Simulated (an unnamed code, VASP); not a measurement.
# Two plane-wave programs on TePb

```xyz
2
Lattice="0.0000 3.5542 3.5542 3.5542 0.0000 3.5542 3.5542 3.5542 0.0000" Properties=species:S:1:pos:R:3 pbc="T T T"
Pb    0.0000    0.0000    0.0000
Te    1.7771    1.7771    1.7771
```

Alike in both runs: task single point; functional PBEsol; k mesh 8 × 8 × 8; occupations gaussian, width 0.05 eV; no spin polarisation.

```csv
,VASP,unnamed code
version,VASP 6.6.1,unnamed code
potentials or method,"VASP PAW PBE potentials, release 64 (Pb_d, Te)","scalar-relativistic, plane waves, PAW"
plane-wave cutoff (eV),500,420
valence electrons in the cell,20,30
```

```csv
,VASP,unnamed code,unnamed code less VASP
pressure (GPa),1.2,1.2,+0.03
```

VASP's potentials were made for PBE, not for PBEsol. The functional is the same, so the differences come from potentials, cutoffs and numerics. VASP's potentials hold 20 valence electrons a cell and the unnamed code's 30, so a difference there can come from the potentials and not from the codes.

Spin-orbit coupling is off throughout.
